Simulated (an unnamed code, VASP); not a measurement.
BeZn2TeS2 in VASP and in the unnamed code

File INCAR:

```
SYSTEM = BeZn2TeS2
PREC = Accurate ; ENCUT = 600
EDIFF = 1E-6 ; ISMEAR = 0
SIGMA = 0.1 ; LREAL = .FALSE.
LASPH = .TRUE. ; NELM = 100
ALGO = Normal ; ISIF = 3
LWAVE = .FALSE. ; LCHARG = .FALSE.
GGA = PE ; IBRION = 2
NSW = 100 ; EDIFFG = -0.01
```

File KPOINTS:

```
regular mesh
0
G
  10 10 4
  0 0 0
```

Contents of POSCAR:

```
BeZn2TeS2
1.0
    3.8269207325      0.0000000000      0.0000000000
    0.0000000000      3.8269207325      0.0000000000
    0.0000000000      0.0000000000     11.1360326476
Be Zn Te S
1 2 1 2
Direct
    0.0000000000      0.0000000000      0.0000000000
    0.5000000000      0.5000000000      0.0000000000
    0.0000000000      0.0000000000      0.5000000000
    0.5000000000      0.5000000000      0.5000000000
    0.5000000000      0.0000000000      0.8858198180
    0.0000000000      0.5000000000      0.1141801820
```

Input for the unnamed code:

```yaml
crystal:
  lattice:
    - [3.8269207325, 0.0, 0.0]
    - [0.0, 3.8269207325, 0.0]
    - [0.0, 0.0, 11.1360326476]
  atoms:
    - { symbol: Be, position: [0.0, 0.0, 0.0] }
    - { symbol: Zn, position: [0.5, 0.5, 0.0] }
    - { symbol: Zn, position: [0.0, 0.0, 0.5] }
    - { symbol: Te, position: [0.5, 0.5, 0.5] }
    - { symbol: S, position: [0.5, 0.0, 0.885819818] }
    - { symbol: S, position: [0.0, 0.5, 0.114180182] }
basis:
  ecutwfc: 420
kpoints:
  mp_grid: { grid: [10, 10, 4] }
hamiltonian:
  xc: pbe
scf:
  occupations: { method: gaussian, width: 0.1 }
output:
  forces: true
  stress: true
  eigenvalues: true
  write_density: true
  write_potential: true
  elf: true
  volumetric_format: npy
relax:
  adjacent_minimum: "off"
  f_tol: 0.01
  max_steps: 80
  cell: { stress_tol: 0.05 }
```

Change from the starting cell: species swapped into the Li2MgCdP2 type (P-4m2, No. 115).

Alike in both runs: task relaxation of cell and atoms; functional PBE; k mesh 10 × 10 × 4; occupations gaussian, width 0.1 eV; no spin polarisation.

|  | VASP | unnamed code |
| --- | --- | --- |
| version | VASP 6.6.1 | unnamed code |
| potentials or method | VASP PAW PBE potentials, release 64 (Be, Zn, Te, S) | scalar-relativistic, plane waves, PAW |
| plane-wave cutoff (eV) | 600 | 420 |
| valence electrons in the cell | 44 | 54 |

VASP gave:

```
gap on the k mesh at the Fermi level, each at its own relaxed structure (eV)  : none
relaxed volume (Å³/atom)                                                      : 27.41
relaxed length of the cell vector where the two differ most in proportion (Å) : 11.274
```

**Question.** Estimate the unnamed code's values.

**Answer.** gap on the k mesh at the Fermi level, each at its own relaxed structure (eV): none; relaxed volume (Å³/atom): 28.40; relaxed length of the cell vector where the two differ most in proportion (Å): 11.697.

A gap of «none» marks a metal or a gap that the smearing closes. VASP's potentials hold 44 valence electrons a cell and the unnamed code's 54, so a difference there can come from the potentials and not from the codes.

Neither program's run includes spin-orbit coupling.

Cost of the runs:

|  | VASP | unnamed code |
| --- | --- | --- |
| wall time | not given | 11 min |
| run on | 1 core | 1 thread |
| processor | Intel Xeon Platinum 8488C (Sapphire Rapids) | Intel Xeon at 2.5 GHz (Skylake/Cascade Lake) |
| launch command | `mpirun -np 1 vasp_std > vasp.out` | `dft run input.yaml --threads 1 --pin off --max-ram 2560MiB --backend cpu --events-out ev --progress --plain --runs-dir out` |

Each time is that of a single run on a shared host, so it is rough. The unnamed code's time covers its whole relaxation, of 7 steps. The unnamed code was a development build.
